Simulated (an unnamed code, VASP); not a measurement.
**Tl in VASP and in the unnamed code**

Contents of INCAR:

```
SYSTEM = Tl
PREC = Accurate
ENCUT = 520
EDIFF = 1E-7
ISMEAR = -1
SIGMA = 0.1
LREAL = .FALSE.
LASPH = .TRUE.
NELM = 100
ALGO = Normal
ISIF = 2
LWAVE = .FALSE.
LCHARG = .FALSE.
NBANDS = 20
```

KPOINTS

```
regular mesh
0
G
  11 11 6
  0 0 0
```

Contents of POSCAR:

```
Tl
1.0
    3.4014029632      0.0000000000      0.0000000000
   -1.7007014816      2.9457013746      0.0000000000
    0.0000000000      0.0000000000      5.4430041633
Tl
2
Direct
    0.3333333333      0.6666666667      0.2500000000
    0.6666666667      0.3333333333      0.7500000000
```

Input for the unnamed code:

```yaml
crystal:
  lattice:
    - [3.4014029632, 0.0, 0.0]
    - [-1.7007014816, 2.9457013746, 0.0]
    - [0.0, 0.0, 5.4430041633]
  atoms:
    - { symbol: Tl, position: [0.3333333333, 0.6666666667, 0.25] }
    - { symbol: Tl, position: [0.6666666667, 0.3333333333, 0.75] }
hamiltonian:
  xc: lda
  pseudopotentials:
    kind: paw
    paw:
      Tl: "pseudopotentials/Tl.paw"
basis:
  ecutwfc: 420
  fft_grid_basis: typed
kpoints:
  mp_grid: { grid: [11, 11, 6], shift: [0, 0, 0] }
magnetization:
  spin_polarized: false
scf:
  occupations: { method: fermi_dirac, width: 0.1 }
  lower_state_search: "off"
output:
  stress: true
```

Alike in both runs: task single point; functional LDA; k mesh 11 × 11 × 6; occupations fermi-dirac, width 0.1 eV; no spin polarisation.

```csv
,VASP,unnamed code
version,VASP 6.6.1,unnamed code
potentials or method,"VASP PAW LDA potentials, release 64 (Tl_d), cutoff 520 eV","plane waves (420 eV) with PAW, scalar-relativistic"
valence electrons in the cell,26,26
```

VASP gave:

| Quantity | Value |
| --- | --- |
| pressure (GPa) | 0.1 |

**Question.** What did the unnamed code give for the same quantities?

**Answer.** Pressure (GPa): 0.0.

LDA's correlation is that of Perdew and Zunger in VASP and of Perdew and Wang (1992) in the unnamed code.

Spin-orbit coupling is off throughout.

Time and hardware:

- unnamed code: 1.4 s of wall time on 2 threads of an Arm Neoverse V1, started by `dft run input.yaml --threads 2 --pin off --max-ram 5120MiB --backend cpu --events-out ev --progress --plain --runs-dir out`.

Each time is that of a single run on a shared host, so it is rough. A run may also have computed things that aren't shown. The unnamed code was a development build. These times show the scale of the cost.
